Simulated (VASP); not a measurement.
# Ge2Pt3 (P4/mmm) in VASP: a series of runs

Ge2Pt3 is run at these levels: PBE; tasks: single point.

Program: VASP 6.6.1. These are calculated values, not measurements. Logs are shortened: lines on timing, memory, paths and dates and some standing lists are left out, and cuts for length are marked.

### Step 1. The cell of the first run

It takes space group P4/mmm (No. 123, tetragonal). The conventional cell has a = 4.400 Å, b = 4.400 Å, c = 4.563 Å, α = 90.00°, β = 90.00°, γ = 90.00°. Within 2.6 Å of Ge (site symmetry 4mm) lie 2 Ge at 1.98 to 2.58 Å and 4 Pt at 2.55 Å. Pt (site symmetry mmm) has 2 Pt at 2.20 Å and 4 Ge at 2.55 Å within 2.9 Å. Within 2.9 Å of Pt (site symmetry 4/mmm) lie 4 Pt at 2.20 Å.

### Step 2. Single point, PBE

INCAR reads:

```
SYSTEM = Ge2Pt3
PREC = Accurate ; ENCUT = 520
EDIFF = 1E-6 ; ISMEAR = 0
SIGMA = 0.1 ; LREAL = .FALSE.
LASPH = .TRUE. ; NELM = 60
ALGO = Normal ; ISIF = 2
LWAVE = .FALSE. ; LCHARG = .TRUE.
GGA = PE ; LELF = .TRUE.
LVHAR = .TRUE. ; NBANDS = 37
```

KPOINTS reads:

```
Automatic mesh
0
G
  4 4 4
  0 0 0
```

POSCAR reads:

```
Ge2Pt3
1.0
    4.4004240900      0.0000000000      0.0000000000
    0.0000000000      4.4004240900      0.0000000000
    0.0000000000      0.0000000000      4.5625998000
Ge Pt
2 3
Direct
    0.5000000000      0.5000000000      0.2168605000
    0.5000000000      0.5000000000      0.7831395000
    0.0000000000      0.5000000000      0.5000000000
    0.5000000000      0.0000000000      0.5000000000
    0.0000000000      0.0000000000      0.5000000000
```

Potentials or basis: VASP PAW PBE potentials, release 64 (Ge_d, Pt).

Started as:

```sh
$ cat potpaw_PBE.64/Ge_d/POTCAR potpaw_PBE.64/Pt/POTCAR > POTCAR
$ mpirun -np 1 vasp_std > vasp.out
```

OUTCAR:

```text
SYSTEM = Ge2Pt3
   PREC = Accurate
   ENCUT = 520
   EDIFF = 1E-6
   ISMEAR = 0
   LREAL = .FALSE.
   LASPH = .TRUE.
   NELM = 60
   ISIF = 2
   GGA = PE

 ion  position               nearest neighbor table
   1  0.500  0.500  0.217-   2 1.98   3 2.55   4 2.55   4 2.55   3 2.55   2 2.58
   2  0.500  0.500  0.783-   1 1.98   3 2.55   4 2.55   4 2.55   3 2.55   1 2.58
   3  0.000  0.500  0.500-   5 2.20   5 2.20   1 2.55   2 2.55   1 2.55   2 2.55   4 3.11   4 3.11
                             4 3.11   4 3.11
   4  0.500  0.000  0.500-   5 2.20   5 2.20   1 2.55   1 2.55   2 2.55   2 2.55   3 3.11   3 3.11
                             3 3.11   3 3.11
   5  0.000  0.000  0.500-   3 2.20   4 2.20   3 2.20   4 2.20

  LATTYP: Found a simple tetragonal cell.
 ALAT       =     4.4004240900
 C/A-ratio  =     1.0368545637

  Lattice vectors:

 A1 = (   4.4004240900,   0.0000000000,   0.0000000000)
 A2 = (   0.0000000000,   4.4004240900,   0.0000000000)
 A3 = (   0.0000000000,   0.0000000000,   4.5625998000)

Analysis of symmetry for initial positions (statically):
=====================================================================
 Subroutine PRICEL returns:
 Original cell was already a primitive cell.

 Routine SETGRP: Setting up the symmetry group for a
 simple tetragonal supercell.

 Subroutine GETGRP returns: Found 16 space group operations
 (whereof 16 operations were pure point group operations)
 out of a pool of 16 trial point group operations.

The static configuration has the point symmetry D_4h.

Analysis of symmetry for dynamics (positions and initial velocities):
=====================================================================
 Subroutine PRICEL returns:
 Original cell was already a primitive cell.

 Routine SETGRP: Setting up the symmetry group for a
 simple tetragonal supercell.

 Subroutine GETGRP returns: Found 16 space group operations
 (whereof 16 operations were pure point group operations)
 out of a pool of 16 trial point group operations.

The dynamic configuration has the point symmetry D_4h.

 Subroutine INISYM returns: Found 16 space group operations
 (whereof 16 operations are pure point group operations),
 and found     1 'primitive' translations

----------------------------------------------------------------------------------------

                                     Primitive cell

  volume of cell :      88.3490

  direct lattice vectors                    reciprocal lattice vectors
     4.400424090  0.000000000  0.000000000     0.227250824  0.000000000  0.000000000
     0.000000000  4.400424090  0.000000000     0.000000000  0.227250824  0.000000000
     0.000000000  0.000000000  4.562599800     0.000000000  0.000000000  0.219173288

  length of vectors
     4.400424090  4.400424090  4.562599800     0.227250824  0.227250824  0.219173288

  position of ions in fractional coordinates (direct lattice)
     0.500000000  0.500000000  0.216860500
     0.500000000  0.500000000  0.783139500
     0.000000000  0.500000000  0.500000000
     0.500000000  0.000000000  0.500000000
     0.000000000  0.000000000  0.500000000

  ion indices of the primitive-cell ions
   primitive index   ion index
                 1           1
                 2           2
                 3           3
                 4           4
                 5           5

----------------------------------------------------------------------------------------

 KPOINTS: Automatic mesh

Automatic generation of k-mesh.
 Grid dimensions read from file:
 generate k-points for:    4    4    4

 Generating k-lattice:

  Cartesian coordinates                     Fractional coordinates (reciprocal lattice)
     0.056812706  0.000000000  0.000000000     0.250000000  0.000000000  0.000000000
     0.000000000  0.056812706  0.000000000     0.000000000  0.250000000  0.000000000
     0.000000000  0.000000000  0.054793322     0.000000000  0.000000000  0.250000000

  Length of vectors
     0.056812706  0.056812706  0.054793322

  Shift w.r.t. Gamma in fractional coordinates (k-lattice)
     0.000000000  0.000000000  0.000000000

 Subroutine IBZKPT returns following result:
 ===========================================

 Found     18 irreducible k-points:

 Following reciprocal coordinates:
            Coordinates               Weight
  0.000000  0.000000  0.000000      1.000000
  0.250000  0.000000  0.000000      4.000000
  0.500000  0.000000  0.000000      2.000000
  0.250000  0.250000  0.000000      4.000000
  0.500000  0.250000  0.000000      4.000000
  0.500000  0.500000  0.000000      1.000000
[... 10 lines left out ...]
  0.500000  0.250000  0.500000      4.000000
  0.500000  0.500000  0.500000      1.000000
   k-points           NKPTS =     18   k-points in BZ     NKDIM =     18   number of bands    NBANDS=     37
   number of dos      NEDOS =    301   number of ions     NIONS =      5
   total plane-waves  NPLWV =  46656
   dimension x,y,z NGX =    36 NGY =   36 NGZ =   36
   dimension x,y,z NGXF=    72 NGYF=   72 NGZF=   72
   ions per type =               2   3
   NGX,Y,Z   is equivalent  to a cutoff of  13.60, 13.60, 13.12 a.u.
   NGXF,Y,Z  is equivalent  to a cutoff of  27.20, 27.20, 26.23 a.u.
 SYSTEM =  Ge2Pt3
   PREC   = accura    normal or accurate (medium, high low for compatibility)
   ISTART =      0    job   : 0-new  1-cont  2-samecut
   ICHARG =      2    charge: 1-file 2-atom 10-const
   ISPIN  =      1    spin polarized calculation?
   LNONCOLLINEAR =      F non collinear calculations
   LSORBIT =      F    spin-orbit coupling
   LASPH  =      T    aspherical Exc in radial PAW
   ENCUT  =  520.0 eV  38.22 Ry    6.18 a.u.   8.18  8.18  8.48*2*pi/ulx,y,z
   NELM   =     60;   NELMIN=  2; NELMDL= -5     # of ELM steps
   EDIFF  = 0.1E-05   stopping-criterion for ELM
   LREAL  =      F    real-space projection
   EDIFFG = 0.1E-04   stopping-criterion for IOM
   NSW    =      0    number of steps for IOM
   IBRION =     -1    ionic relax: 0-MD 1-quasi-New 2-CG
   NFREE  =      0    steps in history (QN), initial steepest desc. (CG)
   ISIF   =      2    stress and relaxation
   ISYM   =      2    0-nonsym 1-usesym 2-fastsym
   POTIM  = 0.5000    time-step for ionic-motion
   TEBEG  =    0.0;   TEEND  =   0.0 temperature during run
   PSTRESS=    0.0 pullay stress
   NELECT =      58.0000    total number of electrons
   NUPDOWN=      -1.0000    fix difference up-down
   EMIN   =  10.00;   EMAX   =-10.00  energy-range for DOS
   EFERMI =   0.00;   METHOD = LEGACY
   ISMEAR =     0;   SIGMA  =   0.10  broadening in eV -4-tet -1-fermi 0-gaus
   EFERMI_NEDOS =   21; number of points for ismear=-14 and -15
   IALGO  =     38    algorithm
   IMIX   =      4    mixing-type and parameters
     AMIX     =   0.40;   BMIX     =  1.00
     AMIX_MAG =   1.60;   BMIX_MAG =  1.00
  volume/ion in A,a.u.               =      17.67       119.24
  Fermi-wavevector in a.u.,A,eV,Ry     =   1.422821  2.688742 27.543911  2.024420
  Thomas-Fermi vector in A             =   2.543484
   LORBIT       =      0    0 simple, 1 ext, 2 COOP (PROOUT), +10 PAW based schemes
   GGA     = PE    functional components
   LHFCALC =     F    Hartree Fock is set to
   AEXX    =    0.0000 exact exchange contribution
   IVDW    =     0    specifies the selected vdW correction
   LEPSILON=     F    determine dielectric tensor
   LRPA    =     F    only Hartree local field effects (RPA)
 non-spin polarized calculation
 Gauss-broadening in eV      SIGMA  =   0.10
  energy-cutoff  :      520.00
  volume of cell :       88.35
 maximum number of plane-waves:      2432
 NGX is ok and might be reduce to    36
   NGX = 17   NGY = 17   NGZ = 17

 number of electron      58.0000033 magnetization

 Free energy of the ion-electron system (eV)
  ---------------------------------------------------
  ext. energy  EPLUGINS =         0.00000000
  ---------------------------------------------------
  free energy    TOTEN  =       -18.62447581 eV

  energy without entropy =      -18.59267108  energy(sigma->0) =      -18.60857345

 E-fermi :   8.4423     XC(G=0): -11.6002

 val. band max:        8.4192974588   @ k =   0.5000   0.2500   0.0000
 cond. band min:       8.4563527702   @ k =   0.2500   0.2500   0.5000
 fundamental gap:      0.0370553114
 Fermi energy:         8.4423434491

 k-point     1 :       0.0000    0.0000    0.0000
  band No.  band energies     occupation
      1     -17.3655      2.00000
      2     -16.8918      2.00000
      3     -16.8918      2.00000
      4     -16.5702      2.00000
      5     -16.5470      2.00000
      6     -16.4866      2.00000
[... 29 lines left out ...]
     36      15.7683      0.00000
     37      15.7683      0.00000

 k-point     2 :       0.2500    0.0000    0.0000
  band No.  band energies     occupation
      1     -17.3650      2.00000
      2     -16.8976      2.00000
      3     -16.8921      2.00000
      4     -16.5669      2.00000
      5     -16.5463      2.00000
      6     -16.4886      2.00000
[... 29 lines left out ...]
     36      15.5531      0.00000
     37      15.5703      0.00000

 k-point     3 :       0.5000    0.0000    0.0000
  band No.  band energies     occupation
      1     -17.3646      2.00000
      2     -16.9034      2.00000
      3     -16.8925      2.00000
      4     -16.5637      2.00000
      5     -16.5456      2.00000
      6     -16.4906      2.00000
[... 29 lines left out ...]
     36      16.6073      0.00000
     37      16.6250      0.00000

 k-point     4 :       0.2500    0.2500    0.0000
  band No.  band energies     occupation
      1     -17.3646      2.00000
      2     -16.8980      2.00000
      3     -16.8979      2.00000
      4     -16.5635      2.00000
      5     -16.5458      2.00000
      6     -16.4906      2.00000
[... 29 lines left out ...]
     36      15.5673      0.00000
     37      15.8089      0.00000
[... 443 lines left out ...]
      1     -17.2008      2.00000
      2     -16.8320      2.00000
      3     -16.8320      2.00000
      4     -16.5570      2.00000
      5     -16.5366      2.00000
      6     -16.4976      2.00000
[... 29 lines left out ...]
     36      14.8127      0.00000
     37      15.4043      0.00000

 k-point    17 :       0.5000    0.2500    0.5000
  band No.  band energies     occupation
      1     -17.2010      2.00000
      2     -16.8320      2.00000
      3     -16.8308      2.00000
      4     -16.5588      2.00000
      5     -16.5371      2.00000
      6     -16.4943      2.00000
[... 29 lines left out ...]
     36      15.0182      0.00000
     37      15.7614      0.00000

 k-point    18 :       0.5000    0.5000    0.5000
  band No.  band energies     occupation
      1     -17.2012      2.00000
      2     -16.8307      2.00000
      3     -16.8307      2.00000
      4     -16.5606      2.00000
      5     -16.5375      2.00000
      6     -16.4909      2.00000
[... 29 lines left out ...]
     36      18.4209      0.00000
     37      18.4209      0.00000

------------------------ aborting loop because EDIFF is reached ----------------------------------------

  FORCE on cell =-STRESS in cart. coord.  units (eV):
  Direction    XX          YY          ZZ          XY          YZ          ZX
  --------------------------------------------------------------------------------------
  -------------------------------------------------------------------------------------
  Total       42.8062096     42.8062096     23.2619602      0.0000000      0.0000000      0.0000000
  in kB      776.2755572    776.2755572    421.8474678      0.0000000      0.0000000      0.0000000
  external PRESSURE =     658.1328607 kB  Pullay stress =       0.0000000 kB

 VOLUME and BASIS-vectors are now :
 -----------------------------------------------------------------------------
  energy-cutoff  :      520.00
  volume of cell :       88.35
      direct lattice vectors                 reciprocal lattice vectors
     4.400424090  0.000000000  0.000000000     0.227250824  0.000000000  0.000000000
     0.000000000  4.400424090  0.000000000     0.000000000  0.227250824  0.000000000
     0.000000000  0.000000000  4.562599800     0.000000000  0.000000000  0.219173288

 POSITION                                       TOTAL-FORCE (eV/Angst)
 -----------------------------------------------------------------------------------
      2.20021      2.20021      0.98945         0.000000     -0.000000      6.789306
      2.20021      2.20021      3.57315        -0.000000     -0.000000     -6.789306
      0.00000      2.20021      2.28130         0.000000      0.000000      0.000000
      2.20021      0.00000      2.28130         0.000000      0.000000      0.000000
      0.00000      0.00000      2.28130         0.000000      0.000000      0.000000
 -----------------------------------------------------------------------------------
    total drift:                                0.000000      0.000000      0.000000

  FREE ENERGIE OF THE ION-ELECTRON SYSTEM (eV)
  ---------------------------------------------------
  free  energy   TOTEN  =       -18.6244758067 eV

  energy  without entropy=      -18.5926710834  energy(sigma->0) =      -18.60857345
```

Run time: 41 s. Hardware: 1 thread of Intel Xeon Platinum 8488C (Sapphire Rapids), shared host; peak memory 0.22 GiB.

Results:

```yaml
Free_energy: -18.6245 eV
Pressure: 65.8 GPa
Largest_force: 6.789 eV/Å
Band_gap_on_the_k_mesh: zero (band 29 reaches 8.84 eV, above the bottom of band 30 at 6.31 eV)
```

Forces in eV/Å, atoms in the order of the input:
```
Ge   0.000  0.000  6.789
Ge   0.000  0.000 -6.789
Pt   0.000  0.000  0.000
Pt   0.000  0.000  0.000
Pt   0.000  0.000  0.000
```

Levels at points of the mesh, in eV from the Fermi level:
```csv
k point,band 25,band 26,band 27,band 28,band 29,band 30,band 31,band 32,band 33,band 34
"(0.00, 0.00, 0.00)",-2.39,-1.35,-1.32,0.16,0.16,0.50,3.66,5.11,5.15,5.15
"(0.50, 0.00, 0.00)",-2.89,-1.99,-1.49,-0.53,-0.28,0.16,1.23,1.94,3.72,4.53
"(0.50, 0.50, 0.00)",-3.81,-3.55,-3.34,-3.29,-2.13,-2.13,1.58,2.12,2.12,4.75
"(0.00, 0.00, 0.50)",-1.52,-1.06,0.12,0.12,0.40,0.50,2.15,2.15,3.25,3.29
"(0.50, 0.00, 0.50)",-3.30,-2.22,-1.53,-0.52,0.16,1.23,2.03,2.14,3.41,5.40
"(0.50, 0.50, 0.50)",-3.34,-3.27,-3.27,-2.53,-1.75,-1.75,-1.54,-1.54,4.04,6.14
```

Caveat: spin-orbit coupling is left out, which moves the levels of the heavy elements; forces of over 1 eV/Å act on the atoms, so gaps and moduli don't describe the material at rest.

### Step 3. Single point, PBE

INCAR reads:

```
SYSTEM = Ge2Pt3
PREC = Accurate ; ENCUT = 500
EDIFF = 1E-6 ; ISMEAR = 0
SIGMA = 0.1 ; LREAL = .FALSE.
LASPH = .TRUE. ; NELM = 120
ALGO = Normal ; ISIF = 2
LWAVE = .FALSE. ; LCHARG = .TRUE.
GGA = PE ; LELF = .TRUE.
LVHAR = .TRUE. ; NBANDS = 49
GGA_COMPAT = .FALSE.
```

KPOINTS is that of step 2.

POSCAR is that of step 2.

Potentials or basis: VASP PAW PBE potentials, release 64 (Ge_d, Pt_sv_GW).

Started as:

```sh
$ cat potpaw_PBE.64/Ge_d/POTCAR potpaw_PBE.64/Pt_sv_GW/POTCAR > POTCAR
$ mpirun -np 1 vasp_std > vasp.out
```

Wall time 1.9 min (1 thread of Intel Xeon Platinum 8175M at 2.50GHz (Skylake/Cascade Lake), shared host); peak memory 0.22 GiB.

Results (log left out):

```
Free energy            : -18.3542 eV
Pressure               : 65.7 GPa
Largest force          : 6.771 eV/Å
Band gap on the k mesh : zero (band 41 reaches 8.56 eV, above the bottom of band 42 at 6.02 eV)
```

Forces in eV/Å, atoms in the order of the input:
```
Ge   0.000  0.000  6.771
Ge   0.000  0.000 -6.771
Pt   0.000  0.000  0.000
Pt   0.000  0.000  0.000
Pt   0.000  0.000  0.000
```

Stress tensor (GPa, compression positive):
```
78.50  0.00  0.00
 0.00 78.50  0.00
 0.00  0.00 40.10
```

Levels at points of the mesh, in eV from the Fermi level:
```
           k point  band 39  band 40  band 41  band 42  band 43  band 44
(0.00, 0.00, 0.00)    -1.31     0.14     0.14     0.47     3.65     5.14
(0.50, 0.00, 0.00)    -1.50    -0.55    -0.29     0.14     1.24     1.93
(0.50, 0.50, 0.00)    -3.35    -3.31    -2.13    -2.13     1.56     2.12
(0.00, 0.00, 0.50)     0.10     0.10     0.41     0.48     2.14     2.14
(0.50, 0.00, 0.50)    -1.53    -0.54     0.14     1.23     2.04     2.13
(0.50, 0.50, 0.50)    -3.29    -2.53    -1.74    -1.74    -1.56    -1.56
```

Caveat: spin-orbit coupling is left out, which moves the levels of the heavy elements; forces of over 1 eV/Å act on the atoms, so gaps and moduli don't describe the material at rest.
